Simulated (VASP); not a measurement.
# As (R-3m) in VASP: further runs

As is run at these levels: PBE; tasks: relaxation of cell and atoms, relaxation of shape and atoms at fixed volume.

All numbers are computed with VASP 6.6.1; they aren't measurements. Logs are shortened: lines on timing, memory, paths and dates and some standing lists are left out, and cuts for length are marked.

**1. The cell of the first run**

The structure is trigonal, space group R-3m (No. 166). The conventional cell has a = 3.806 Å, b = 3.806 Å, c = 10.885 Å, α = 90.00°, β = 90.00°, γ = 120.00°. Within 3.4 Å of As (site symmetry 3m) lie 6 As at 2.55 to 3.21 Å.

**2. Relaxation of cell and atoms, PBE**

File INCAR:

```
SYSTEM = As
ALGO = Normal
EDIFF = 1E-7
EDIFFG = -0.001
ENCUT = 500
GGA = PE
GGA_COMPAT = .FALSE.
IBRION = 2
ISIF = 3
ISMEAR = -1
LASPH = .TRUE.
LCHARG = .FALSE.
LREAL = .FALSE.
LWAVE = .FALSE.
NELM = 120
NELMIN = 4
NSW = 80
PREC = Accurate
SIGMA = 0.15
```

File KPOINTS:

```
k-points
0
G
  18 18 18
  0 0 0
```

File POSCAR:

```
As
1.0
    1.9031015428      1.0987561880      3.6283845566
   -1.9031015428      1.0987561880      3.6283845566
    0.0000000000     -2.1975123761      3.6283845566
As
2
Direct
    0.7740844743      0.7740844743      0.7740844743
    0.2259155257      0.2259155257      0.2259155257
```

Potentials or basis: VASP PAW PBE potentials, release 64 (As).

Run with:

```console
$ cat potpaw_PBE.64/As/POTCAR > POTCAR
$ mpirun -np 1 vasp_std > vasp.out
```

OUTCAR:

```text
SYSTEM = As
   EDIFF = 1E-7
   EDIFFG = -0.001
   ENCUT = 500
   GGA = PE
   IBRION = 2
   ISIF = 3
   ISMEAR = -1
   LASPH = .TRUE.
   LREAL = .FALSE.
   NELM = 120
   NELMIN = 4
   NSW = 80
   PREC = Accurate

 ion  position               nearest neighbor table
   1  0.774  0.774  0.774-   2 2.55   2 2.55   2 2.55
   2  0.226  0.226  0.226-   1 2.55   1 2.55   1 2.55

  LATTYP: Found a trigonal (rhomboedric) cell.
 ALAT       =     4.2419612367
 COS(alpha) =     0.5974493547

  Lattice vectors:

 A1 = (   1.9031015428,   1.0987561880,   3.6283845566)
 A2 = (  -1.9031015428,   1.0987561880,   3.6283845566)
 A3 = (   0.0000000000,  -2.1975123761,   3.6283845566)

Analysis of symmetry for initial positions (statically):
=====================================================================
 Subroutine PRICEL returns:
 Original cell was already a primitive cell.

 Routine SETGRP: Setting up the symmetry group for a
 trigonal (rhombohedral) supercell.

 Subroutine GETGRP returns: Found 12 space group operations
 (whereof 12 operations were pure point group operations)
 out of a pool of 12 trial point group operations.

The static configuration has the point symmetry D_3d.

Analysis of symmetry for dynamics (positions and initial velocities):
=====================================================================
 Subroutine PRICEL returns:
 Original cell was already a primitive cell.

 Routine SETGRP: Setting up the symmetry group for a
 trigonal (rhombohedral) supercell.

 Subroutine GETGRP returns: Found 12 space group operations
 (whereof 12 operations were pure point group operations)
 out of a pool of 12 trial point group operations.

The dynamic configuration has the point symmetry D_3d.

 Subroutine INISYM returns: Found 12 space group operations
 (whereof 12 operations are pure point group operations),
 and found     1 'primitive' translations

----------------------------------------------------------------------------------------

                                     Primitive cell

  volume of cell :      45.5227

  direct lattice vectors                    reciprocal lattice vectors
     1.903101543  1.098756188  3.628384557     0.262729018  0.151686669  0.091868248
    -1.903101543  1.098756188  3.628384557    -0.262729018  0.151686669  0.091868248
     0.000000000 -2.197512376  3.628384557     0.000000000 -0.303373339  0.091868248

  length of vectors
     4.241961237  4.241961237  4.241961237     0.316978166  0.316978166  0.316978166

  position of ions in fractional coordinates (direct lattice)
     0.774084474  0.774084474  0.774084474
     0.225915526  0.225915526  0.225915526

  ion indices of the primitive-cell ions
   primitive index   ion index
                 1           1
                 2           2

----------------------------------------------------------------------------------------

 KPOINTS: k-points

Automatic generation of k-mesh.
 Grid dimensions read from file:
 generate k-points for:   18   18   18

 Generating k-lattice:

  Cartesian coordinates                     Fractional coordinates (reciprocal lattice)
     0.014596057  0.008427037  0.005103792     0.055555556 -0.000000000  0.000000000
    -0.014596057  0.008427037  0.005103792    -0.000000000  0.055555556  0.000000000
     0.000000000 -0.016854074  0.005103792     0.000000000  0.000000000  0.055555556

  Length of vectors
     0.017609898  0.017609898  0.017609898

  Shift w.r.t. Gamma in fractional coordinates (k-lattice)
     0.000000000  0.000000000  0.000000000

 Subroutine IBZKPT returns following result:
 ===========================================

 Found    580 irreducible k-points:

 Following reciprocal coordinates:
            Coordinates               Weight
  0.000000  0.000000  0.000000      1.000000
  0.055556  0.000000  0.000000      6.000000
  0.111111  0.000000  0.000000      6.000000
  0.166667 -0.000000  0.000000      6.000000
  0.222222 -0.000000 -0.000000      6.000000
  0.277778 -0.000000  0.000000      6.000000
[... 16 lines left out ...]
 -0.277778  0.055556  0.000000     12.000000
 -0.222222  0.055556  0.000000     12.000000
 [... further k-points ...]
   k-points           NKPTS =    580   k-points in BZ     NKDIM =    580   number of bands    NBANDS=      9
   number of dos      NEDOS =    301   number of ions     NIONS =      2
   total plane-waves  NPLWV =  32768
   dimension x,y,z NGX =    32 NGY =   32 NGZ =   32
   dimension x,y,z NGXF=    64 NGYF=   64 NGZF=   64
   ions per type =               2
   NGX,Y,Z   is equivalent  to a cutoff of  12.54, 12.54, 12.54 a.u.
   NGXF,Y,Z  is equivalent  to a cutoff of  25.08, 25.08, 25.08 a.u.
 SYSTEM =  As
   PREC   = accura    normal or accurate (medium, high low for compatibility)
   ISTART =      0    job   : 0-new  1-cont  2-samecut
   ICHARG =      2    charge: 1-file 2-atom 10-const
   ISPIN  =      1    spin polarized calculation?
   LNONCOLLINEAR =      F non collinear calculations
   LSORBIT =      F    spin-orbit coupling
   LASPH  =      T    aspherical Exc in radial PAW
   ENCUT  =  500.0 eV  36.75 Ry    6.06 a.u.   7.73  7.73  7.73*2*pi/ulx,y,z
   NELM   =    120;   NELMIN=  4; NELMDL= -5     # of ELM steps
   EDIFF  = 0.1E-06   stopping-criterion for ELM
   LREAL  =      F    real-space projection
   EDIFFG = -.1E-02   stopping-criterion for IOM
   NSW    =     80    number of steps for IOM
   IBRION =      2    ionic relax: 0-MD 1-quasi-New 2-CG
   NFREE  =      1    steps in history (QN), initial steepest desc. (CG)
   ISIF   =      3    stress and relaxation
   ISYM   =      2    0-nonsym 1-usesym 2-fastsym
   POTIM  = 0.5000    time-step for ionic-motion
   TEBEG  =    0.0;   TEEND  =   0.0 temperature during run
   PSTRESS=    0.0 pullay stress
   NELECT =      10.0000    total number of electrons
   NUPDOWN=      -1.0000    fix difference up-down
   EMIN   =  10.00;   EMAX   =-10.00  energy-range for DOS
   EFERMI =   0.00;   METHOD = LEGACY
   ISMEAR =    -1;   SIGMA  =   0.15  broadening in eV -4-tet -1-fermi 0-gaus
   EFERMI_NEDOS =   21; number of points for ismear=-14 and -15
   IALGO  =     38    algorithm
   IMIX   =      4    mixing-type and parameters
     AMIX     =   0.40;   BMIX     =  1.00
     AMIX_MAG =   1.60;   BMIX_MAG =  1.00
  volume/ion in A,a.u.               =      22.76       153.60
  Fermi-wavevector in a.u.,A,eV,Ry     =   0.987792  1.866656 13.275656  0.975733
  Thomas-Fermi vector in A             =   2.119272
   LORBIT       =      0    0 simple, 1 ext, 2 COOP (PROOUT), +10 PAW based schemes
   GGA     = PE    functional components
   LHFCALC =     F    Hartree Fock is set to
   AEXX    =    0.0000 exact exchange contribution
   IVDW    =     0    specifies the selected vdW correction
   LEPSILON=     F    determine dielectric tensor
   LRPA    =     F    only Hartree local field effects (RPA)
 conjugate gradient relaxation of ions
 non-spin polarized calculation
  energy-cutoff  :      500.00
  volume of cell :       45.52
 maximum number of plane-waves:      1169
   NGX = 15   NGY = 15   NGZ = 15

--------------------------------------- Ionic step        1  -------------------------------------------

 number of electron      10.0000000 magnetization

 number of electron       9.9999999 magnetization

 Free energy of the ion-electron system (eV)
  ---------------------------------------------------
  ext. energy  EPLUGINS =         0.00000000
  ---------------------------------------------------
  free energy    TOTEN  =        -9.35197454 eV

  energy without entropy =       -9.32813547  energy(sigma->0) =       -9.34005500

------------------------ aborting loop because EDIFF is reached ----------------------------------------

  FORCE on cell =-STRESS in cart. coord.  units (eV):
  Direction    XX          YY          ZZ          XY          YZ          ZX
  --------------------------------------------------------------------------------------
  -------------------------------------------------------------------------------------
  Total        0.0500260      0.0500260      0.0784505     -0.0000000     -0.0000000      0.0000000
  in kB        1.7606721      1.7606721      2.7610757     -0.0000000     -0.0000000      0.0000000
  external PRESSURE =       2.0941400 kB  Pullay stress =       0.0000000 kB
[... 165 lines left out ...]
  energy  without entropy=       -9.3281397546  energy(sigma->0) =       -9.34015778

--------------------------------------- Ionic step        6  -------------------------------------------

 number of electron       9.9999999 magnetization

 Free energy of the ion-electron system (eV)
  ---------------------------------------------------
  ext. energy  EPLUGINS =         0.00000000
  ---------------------------------------------------
  free energy    TOTEN  =        -9.35217979 eV

  energy without entropy =       -9.32809588  energy(sigma->0) =       -9.34013783

 E-fermi :   4.9479     XC(G=0):  -9.7126

 val. band max:        4.9472434875   @ k =   0.4444   0.3889   0.3333
 cond. band min:       4.9609405408   @ k =   0.5000   0.0556   0.0000
 fundamental gap:      0.0136970533
 Fermi energy:         4.9479425452

 k-point     1 :       0.0000    0.0000    0.0000
  band No.  band energies     occupation
      1      -9.7340      2.00000
      2      -1.2844      2.00000
      3       2.3936      2.00000
      4       3.0190      1.99999
      5       3.0190      1.99999
      6       6.4611      0.00008
      7       7.6531      0.00000
      8       7.6531      0.00000
      9      11.8562      0.00000
[... 265 lines left out ...]
 k-point    24 :      -0.2222    0.0556    0.0000
  band No.  band energies     occupation
      1      -8.9494      2.00000
      2      -3.1693      2.00000
      3       2.1732      2.00000
      4       2.4051      2.00000
      5       3.2035      1.99998
      6       5.9476      0.00255
      7       6.6445      0.00002
      8       7.4020      0.00000
      9      10.6997      0.00000

 [... further k-points ...]

------------------------ aborting loop because EDIFF is reached ----------------------------------------

  FORCE on cell =-STRESS in cart. coord.  units (eV):
  Direction    XX          YY          ZZ          XY          YZ          ZX
  --------------------------------------------------------------------------------------
  -------------------------------------------------------------------------------------
  Total       -0.0018300     -0.0018300      0.0019870      0.0000000     -0.0000000      0.0000000
  in kB       -0.0643043     -0.0643043      0.0698218      0.0000000     -0.0000000      0.0000000
  external PRESSURE =      -0.0195956 kB  Pullay stress =       0.0000000 kB
[... 17 lines left out ...]
  FREE ENERGIE OF THE ION-ELECTRON SYSTEM (eV)
  ---------------------------------------------------
  free  energy   TOTEN  =        -9.3521797863 eV

  energy  without entropy=       -9.3280958830  energy(sigma->0) =       -9.34013783

 reached required accuracy - stopping structural energy minimisation
```

Wall time 14 min (1 thread of AMD EPYC 9755, shared host); peak memory 0.32 GiB.

Results:

| Quantity | Value |
| --- | --- |
| Free energy | -9.3522 eV |
| Relaxed volume | 22.80 Å³/atom |
| Relaxed cell | a = 4.247 Å, b = 4.247 Å, c = 4.247 Å, α = 53.25°, β = 53.25°, γ = 53.25° |
| Space group after relaxing (to 0.1 Å) | R-3m (No. 166) |
| Energy gained by relaxing | 0.1 meV/atom |
| Ionic steps | 6 |
| Pressure after relaxing | 0.0 GPa |
| Band gap on the k mesh | zero (bands 5 and 6 overlap by 0.55 eV) |

Step by step:
| step | energy change (eV) | largest force (eV/Å) | pressure (GPa) | volume (Å³) |
| --- | --- | --- | --- | --- |
| 1 | 0.0000 | 0.0569 | 0.21 | 45.52 |
| 2 | -0.0001 | 0.0185 | -0.20 | 45.72 |
| 3 | -0.0002 | 0.0102 | -0.05 | 45.64 |
| 4 | -0.0002 | 0.0091 | -0.05 | 45.65 |
| 5 | -0.0002 | 0.0032 | -0.02 | 45.61 |
| 6 | -0.0002 | 0.0002 | 0.00 | 45.60 |

Final structure:
```cif
data_structure
_symmetry_space_group_name_H-M 'P 1'
_symmetry_Int_Tables_number 1
_cell_length_a 4.2466
_cell_length_b 4.2466
_cell_length_c 4.2466
_cell_angle_alpha 53.253
_cell_angle_beta 53.253
_cell_angle_gamma 53.253
_cell_volume 45.60
loop_
_atom_site_label
_atom_site_type_symbol
_atom_site_fract_x
_atom_site_fract_y
_atom_site_fract_z
_atom_site_occupancy
As1 As 0.77385 0.77385 0.77385 1
As2 As 0.22615 0.22615 0.22615 1
```

Levels at points of the mesh, in eV from the Fermi level:
```
           k point  band 3  band 4  band 5  band 6  band 7  band 8
(0.00, 0.00, 0.00)   -2.55   -1.93   -1.93    1.51    2.71    2.71
(0.50, 0.00, 0.00)   -2.88   -2.78   -0.56   -0.37    0.30    1.40
(0.50, 0.50, 0.00)   -5.73   -4.06   -3.90    1.54    4.98    6.53
(0.50, 0.50, 0.50)   -1.68   -1.68   -0.69    0.84    0.84    1.63
```

**3. Relaxation of shape and atoms at fixed volume, PBE (23.44 Å³/atom)**

This run uses another cell than the first one, of 23.44 Å³/atom.

File INCAR:

```
  PREC = Accurate
  ENCUT = 500
  EDIFF = 1E-7
  ISMEAR = 0
  SIGMA = 0.1
  LREAL = False
  LASPH = True
  NELM = 120
  ALGO = Normal
  ISIF = 4
  LWAVE = False
  LCHARG = False
  GGA = PE
  IBRION = 2
  NSW = 50
  EDIFFG = -0.01
  GGA_COMPAT = False
  NELMIN = 4
```

File KPOINTS:

```
Automatic mesh
0
Gamma
  18 18 18
```

File POSCAR:

```
As
1.0
    1.9219453578      1.1096356697      3.6643114927
   -1.9219453578      1.1096356697      3.6643114927
    0.0000000000     -2.2192713394      3.6643114927
As
2
Direct
    0.7740844743      0.7740844743      0.7740844743
    0.2259155257      0.2259155257      0.2259155257
```

Potentials or basis: VASP PAW PBE potentials, release 64 (As).

Run with:

```console
$ cat potpaw_PBE.64/As/POTCAR > POTCAR
$ mpirun -np 1 vasp_std > vasp.out
```

Wall time 18 min (1 thread of AMD EPYC 9755, shared host); peak memory 0.33 GiB.

The run converged. Its results:

| Quantity | Value |
| --- | --- |
| Free energy | -9.3396 eV |
| Energy gained by relaxing | 1.9 meV/atom |
| Ionic steps | 7 |
| Pressure after relaxing | -0.6 GPa |
| Largest force after relaxing | 0.004 eV/Å |
| Band gap on the k mesh | zero (bands 5 and 6 overlap by 0.62 eV) |

Forces in eV/Å, atoms in the order of the input:
```
As   0.000  0.000 -0.004
As   0.000  0.000  0.004
```

Step by step:
```tsv
step	energy change (eV)	largest force (eV/Å)	pressure (GPa)	volume (Å³)
1	0.0000	0.1386	-1.68	46.89
2	-0.0018	0.0427	-1.33	46.89
3	-0.0023	0.0361	-1.04	46.89
4	-0.0031	0.0193	-0.91	46.89
5	-0.0037	0.0125	-0.69	46.89
6	-0.0037	0.0168	-0.66	46.89
7	-0.0038	0.0038	-0.58	46.89
```

Final structure:
```xyz
2
Lattice="1.9025 1.0984 3.7397 -1.9025 1.0984 3.7397 0.0000 -2.1968 3.7397" Properties=species:S:1:pos:R:3 pbc="T T T"
As    0.0000    0.0000    8.6991
As    0.0000    0.0000    2.5198
```

Levels at points of the mesh, in eV from the Fermi level:
| k point | band 3 | band 4 | band 5 | band 6 | band 7 | band 8 |
| --- | --- | --- | --- | --- | --- | --- |
| (0.00, 0.00, 0.00) | -2.62 | -1.90 | -1.90 | 1.31 | 2.57 | 2.57 |
| (0.50, 0.00, 0.00) | -3.08 | -2.87 | -0.72 | -0.37 | 0.35 | 1.57 |
| (0.50, 0.50, 0.00) | -5.57 | -3.97 | -3.81 | 1.46 | 4.75 | 6.21 |
| (0.50, 0.50, 0.50) | -1.69 | -1.69 | -0.69 | 0.98 | 0.98 | 1.59 |
